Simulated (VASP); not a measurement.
Input of a VASP 6.6.1 run:

Contents of INCAR:

```
SYSTEM = BaGaGeHIr
ALGO = Normal ; EDIFF = 1E-6
ENCUT = 410 ; GGA = PE
GGA_COMPAT = .FALSE. ; ISIF = 2
ISMEAR = -1 ; LASPH = .TRUE.
LCHARG = .TRUE. ; LELF = .TRUE.
LREAL = .FALSE. ; LVHAR = .TRUE.
LWAVE = .FALSE. ; NBANDS = 32
NELM = 120 ; PREC = Accurate
SIGMA = 0.05
```

File KPOINTS:

```
k-points
0
G
  4 4 3
  0 0 0
```

The input POSCAR:

```
BaGaGeHIr
1.0
    2.1991030000      3.8244220000      0.0171330000
   -2.2089240000      3.8300930000      0.0037010000
    0.0160820000      0.0144010000      5.2628500000
Ge Ba Ga H Ir
1 1 1 1 1
Direct
    0.3484292102      0.3275058780      0.4147414924
    0.0068917788      0.9989771796      0.9919746352
    0.6458987439      0.6780264398      0.5590106959
    0.6821151849      0.6092061716      1.0019017545
    0.0346628475      0.8597038595      0.5106526611
```

Potentials or basis: VASP PAW PBE potentials, release 64 (Ge_d, Ba_sv, Ga_d, H, Ir).

Command:

```console
$ cat potpaw_PBE.64/Ge_d/POTCAR potpaw_PBE.64/Ba_sv/POTCAR potpaw_PBE.64/Ga_d/POTCAR potpaw_PBE.64/H/POTCAR potpaw_PBE.64/Ir/POTCAR > POTCAR
$ mpirun -np 1 vasp_std > vasp.out
```

Question: What does it give for the pressure?

Answer: 28.9 GPa.

Question: Estimate the band gap on the k mesh.

Answer: Zero (an odd number of electrons rules out a gap without spin polarisation).

Question: Predict the largest force.

Answer: 7.325 eV/Å.

Forces on the atoms (eV/Å):
```
Ge   5.882 -3.011 -1.805
Ba  -0.162  0.229  1.494
Ga   0.564 -2.238  1.026
H   -0.621  0.375 -0.588
Ir  -5.663  4.645 -0.127
```

Caveat: the k points lie up to 0.41 Å⁻¹ apart, too coarse for converged energies and pressures of a metal; spin-orbit coupling is left out, which moves the levels of the heavy elements; forces of over 1 eV/Å act on the atoms, so gaps and moduli don't describe the material at rest.

Timing: the PBE single point behind this (5 atoms in its input) took 1.8 min of wall time on one MPI rank of Intel Xeon 8481C. The host was shared with other jobs.
